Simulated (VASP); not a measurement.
The system is AlO4.

```
Al O
1.0
    -2.65388    2.65388    1.64742
     2.65388   -2.65388    1.64742
     2.65388    2.65388   -1.64742
Al O
1 4
Direct
  0.00000 0.00000 0.00000
  0.19972 0.39996 0.59968
  0.80028 0.60004 0.40032
  0.39996 0.80028 0.20024
  0.60004 0.19972 0.79976
```

The cell was generated, and may not be a known phase.

```yaml
Program: VASP 6.6.1
Task: relaxation of cell and atoms
Functional: PBE
Potentials_or_basis: VASP PAW PBE potentials, release 64 (Al, O)
Cutoff: 600 eV
k_mesh: 6 × 6 × 6
Occupations: gaussian, width 0.1 eV
Spin: collinear spin, ferromagnetic start
Starting_moments: "[0.0, 1.0, 1.0, 1.0, 1.0] μB"
```

At the start: pressure -7.4 GPa; volume 9.28 Å³/atom.

Task: Where does the relaxation end?

Result: Over 39 steps the energy falls by 629.0 meV/atom and the volume is 11.69 Å³/atom (+25.9 %); space group I4/m (No. 87, to 0.1 Å) before and after; moment 3.00 μB per cell.

The path:
```
step  energy change (eV)  largest force (eV/Å)  pressure (GPa)  volume (Å³)
   1              0.0000                1.4305           -7.42        46.41
   2             -0.3725                0.8038            1.63        43.58
   3             -0.4127                0.4456            7.37        42.36
   4             -0.5358                0.2790            2.66        44.13
   5             -0.5756                0.3266           -0.77        45.98
   6             -0.6845                0.6582           -0.28        46.39
   7             -1.3167                1.8182           -2.85        47.43
   8             -2.4466                0.9347            9.31        48.45
   9             -2.4579                1.0554            8.03        48.43
  10             -2.4792                0.9742            8.51        48.68
  11             -2.5165                0.7248           10.30        49.41
  12             -2.5197                0.6124           11.20        49.73
  13             -2.5716                0.5942           10.58        50.23
  14             -2.7130                0.5197            8.90        51.73
  15             -2.9289                0.3264            5.83        54.81
  16             -3.0614                0.3902            1.34        61.35
  17             -3.0663                0.3157            1.85        60.41
  18             -3.0763                0.1618            0.43        60.58
  19             -3.0791                0.1503           -0.82        60.73
  20             -3.0838                0.1415           -0.72        60.58
  21             -3.0913                0.1327           -0.47        60.14
  22             -3.0916                0.1354           -0.41        60.02
  23             -3.0961                0.1353           -0.09        59.70
  24             -3.1062                0.1417            0.86        58.78
  25             -3.1103                0.1635            2.75        56.95
  26             -3.1112                0.1579            2.24        57.45
  27             -3.1138                0.1221            1.93        57.43
  28             -3.1187                0.1064            1.00        57.36
  29             -3.1152                0.3519           -0.85        57.24
  30             -3.1195                0.1684            0.44        57.33
  31             -3.1213                0.1623            0.37        57.38
  32             -3.1256                0.1450            0.16        57.54
  33             -3.1305                0.1136           -0.24        57.85
  34             -3.1272                0.0614           -1.11        58.47
  35             -3.1313                0.0963           -0.49        58.03
  36             -3.1349                0.0454            0.08        57.98
  37             -3.1376                0.1457            1.14        57.90
  38             -3.1403                0.1163            0.92        58.03
  39             -3.1449                0.0312            0.23        58.45
```

Final structure:
```cif
data_structure
_symmetry_space_group_name_H-M 'P 1'
_symmetry_Int_Tables_number 1
_cell_length_a 4.7613
_cell_length_b 4.7613
_cell_length_c 4.7613
_cell_angle_alpha 95.058
_cell_angle_beta 95.058
_cell_angle_gamma 145.453
_cell_volume 58.45
loop_
_atom_site_label
_atom_site_type_symbol
_atom_site_fract_x
_atom_site_fract_y
_atom_site_fract_z
_atom_site_occupancy
Al1 Al 0.00000 0.00000 0.00000 1
O1 O 0.29244 0.44209 0.73454 1
O2 O 0.70756 0.55791 0.26546 1
O3 O 0.44209 0.70756 0.14965 1
O4 O 0.55791 0.29244 0.85035 1
```

Caveat: the k points lie up to 0.40 Å⁻¹ apart in the final cell; the volume moved by over 15 % at a fixed basis, so the end points are rough.

Timing: the PBE cell relaxation behind this (5 atoms in its input) took 42 min (wall time) on one MPI rank of AMD EPYC 7R13 (Zen 3). Launch command: `mpirun -np 1 vasp_std > vasp.out`. The host was shared with other jobs.
